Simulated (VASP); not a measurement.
A run of VASP 6.6.1 is set up as follows.

File INCAR:

```
PREC = Accurate
ENCUT = 600
EDIFF = 1E-6
ISMEAR = 0
SIGMA = 0.2
LREAL = False
LASPH = True
NELM = 120
ALGO = Normal
ISIF = 2
LWAVE = False
LCHARG = False
GGA = PE
NBANDS = 19
GGA_COMPAT = False
```

File KPOINTS:

```
regular mesh
0
Gamma
  7 7 7
```

File POSCAR:

```
Be2ZnSe
1.0
    1.6770787950      0.9682618919      5.9560909350
   -1.6770787950      0.9682618919      5.9560909350
    0.0000000000     -1.9365237893      5.9560909341
Be Zn Se
2 1 1
Direct
    0.2424171266      0.2424171266      0.2424171266
    0.7575828734      0.7575828734      0.7575828734
    0.0000000000      0.0000000000      0.0000000000
    0.5000000000      0.5000000000      0.5000000000
```

Potentials or basis: VASP PAW PBE potentials, release 64 (Be, Zn, Se).

Run with:

```sh
$ cat potpaw_PBE.64/Be/POTCAR potpaw_PBE.64/Zn/POTCAR potpaw_PBE.64/Se/POTCAR > POTCAR
$ mpirun -np 1 vasp_std > vasp.out
```

Question: Estimate the largest force.

Answer: 0.023 eV/Å.

Question: Estimate the pressure.

Answer: 0.2 GPa.

Forces in eV/Å, atoms in the order of the input:
```
Be   0.000  0.000  0.023
Be   0.000  0.000 -0.023
Zn   0.000  0.000  0.000
Se   0.000  0.000  0.000
```

Cost: the PBE single point behind this (4 atoms in its input) needed 2.6 min on one MPI rank of Intel Xeon 8481C. The host was shared with other jobs, which can slow a run.
